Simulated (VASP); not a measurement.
Mn3Cr: relaxation of cell and atoms with PBE

Mn3Cr:

```xyz
4
Lattice="0.0000 2.8490 2.8490 2.8490 0.0000 2.8490 2.8490 2.8490 0.0000" Properties=species:S:1:pos:R:3 pbc="T T T"
Mn    1.4245    1.4245    1.4245
Mn    4.2735    4.2735    4.2735
Mn    2.8490    2.8490    2.8490
Cr    0.0000    0.0000    0.0000
```

| Quantity | Value |
| --- | --- |
| Program | VASP 6.6.1 |
| Task | relaxation of cell and atoms |
| Functional | PBE |
| Potentials or basis | VASP PAW PBE potentials, release 64 (Mn_pv, Cr_pv) |
| Cutoff | 600 eV |
| k mesh | 12 × 12 × 12 |
| Occupations | gaussian, width 0.1 eV |
| Spin | no spin polarisation |
| Dipole correction | no |
| Further INCAR settings | ALGO = Fast; EDIFF = 1e-06; IBRION = 2; EDIFFG = -0.01; NSW = 80; ISIF = 3 |

```
Relaxed volume                        : 10.95 Å³/atom
Relaxed cell                          : a = 3.957 Å, b = 3.957 Å, c = 3.957 Å, α = 60.00°, β = 60.00°, γ = 60.00°
Space group after relaxing (to 0.1 Å) : Fm-3m (No. 225)
Energy gained by relaxing             : 26.2 meV/atom
Ionic steps                           : 6
Pressure after relaxing               : 0.0 GPa
Band gap on the k mesh                : zero (an odd number of electrons rules out a gap without spin polarisation)
```

Step by step:
```csv
step,energy change (eV),largest force (eV/Å),pressure (GPa),volume (Å³)
1,0.0000,0.0000,-13.12,46.25
2,0.1939,0.0000,28.73,40.20
3,-0.1046,0.0000,-0.54,43.87
4,-0.1046,0.0000,0.20,43.79
5,-0.1046,0.0000,-0.35,43.87
6,-0.1046,0.0000,-0.01,43.82
```

Final structure:
```
Mn Cr
1.0
     0.00000    2.79813    2.79813
     2.79813    0.00000    2.79813
     2.79813    2.79813    0.00000
Mn Cr
3 1
Direct
  0.25000 0.25000 0.25000
  0.75000 0.75000 0.75000
  0.50000 0.50000 0.50000
  0.00000 0.00000 0.00000
```

Levels at points of the mesh, in eV from the Fermi level:
```
           k point  band 23  band 24  band 25  band 26  band 27  band 28
(0.00, 0.00, 0.00)    -1.48    -1.48     0.36     0.36     0.64     0.64
(0.50, 0.00, 0.00)    -2.49    -2.48     0.29     0.29     0.66     0.66
(0.50, 0.50, 0.00)    -0.87    -0.87    -0.13     0.09     0.50     0.54
```

Run time: 17 min on 1 thread of Intel Xeon 8259CL, with other jobs on the host, peak memory 0.27 GiB.

Caveat: the run has no spin polarisation. Spin polarisation is off, so any magnetic state and its effect on volume and gap are missing.
